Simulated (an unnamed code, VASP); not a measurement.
## MgS in VASP and in the unnamed code

File INCAR:

```
SYSTEM = MgS
PREC     = Accurate       ! precision mode
ENCUT    = 520            ! plane-wave cutoff, eV
EDIFF    = 1E-6           ! SCF threshold, eV
ISMEAR   = -1             ! smearing method
SIGMA    = 0.05           ! smearing width, eV
LREAL    = .FALSE.        ! projectors in reciprocal space
LASPH    = .TRUE.         ! aspherical terms in the spheres
NELM     = 80             ! most SCF steps
ALGO     = Normal         ! electronic algorithm
ISIF     = 2              ! what is computed and relaxed
LWAVE    = .FALSE.        ! write WAVECAR
LCHARG   = .FALSE.        ! write CHGCAR
GGA      = PS             ! functional
IBRION   = 2              ! ionic algorithm
NSW      = 60             ! ionic steps
EDIFFG   = -0.01          ! ionic threshold
```

File KPOINTS:

```
regular mesh
0
G
  6 6 4
  0 0 0
```

The input POSCAR:

```
MgS
1.0
    4.1153148549      0.0000000000      0.0000000000
   -2.0576574275      3.5639672090      0.0000000000
    0.0000000000      0.0000000000      6.4322941800
S Mg
2 2
Direct
    0.6666666667      0.3333333333      0.8792441500
    0.3333333333      0.6666666667      0.3792441500
    0.3333333333      0.6666666667      0.9957548500
    0.6666666667      0.3333333333      0.4957548500
```

File input.yaml:

```yaml
crystal:
  lattice:
    - [4.1153148549, 0.0, 0.0]
    - [-2.0576574275, 3.563967209, 0.0]
    - [0.0, 0.0, 6.43229418]
  atoms:
    - { symbol: S, position: [0.6666666667, 0.3333333333, 0.87924415] }
    - { symbol: S, position: [0.3333333333, 0.6666666667, 0.37924415] }
    - { symbol: Mg, position: [0.3333333333, 0.6666666667, 0.99575485] }
    - { symbol: Mg, position: [0.6666666667, 0.3333333333, 0.49575485] }
hamiltonian:
  xc: pbesol
  pseudopotentials: { kind: paw }
kpoints:
  mp_grid: { grid: [6, 6, 4] }
scf:
  occupations: { method: fermi_dirac, width: 0.05 }
output:
  forces: true
  stress: true
  eigenvalues: true
relax:
  f_tol: 0.01
  max_steps: 40
```

Alike in both runs: task relaxation of the atoms; functional PBEsol; k mesh 6 × 6 × 4; occupations fermi-dirac, width 0.05 eV; no spin polarisation.

|  | VASP | unnamed code |
| --- | --- | --- |
| version | VASP 6.6.1 | unnamed code |
| potentials or method | VASP PAW PBE potentials, release 64 (S, Mg) | unnamed-code PAW |
| plane-wave cutoff (eV) | 520 | 420 |
| valence electrons in the cell | 16 | 32 |

|  | VASP | unnamed code | unnamed code less VASP |
| --- | --- | --- | --- |
| gap on the k mesh at the Fermi level, each at its own relaxed structure (eV) | 3.03 | 3.03 | -0.001 |

VASP's potentials were made for PBE, not for PBEsol. VASP's potentials hold 16 valence electrons a cell and the unnamed code's 32, so a difference there can come from the potentials and not from the codes.

Cost of the runs:

- unnamed code: 6 s of wall time on 2 threads of an Intel Xeon Platinum 8259CL (Skylake/Cascade Lake), started by `dft run input.yaml --threads 2 --pin off --max-ram 5632MiB --backend cpu --events-out ev --progress --plain --runs-dir out`.

Each run was timed once on a shared host, so it is rough. The unnamed code's time covers its whole relaxation, of 4 steps. The unnamed code was a development build.
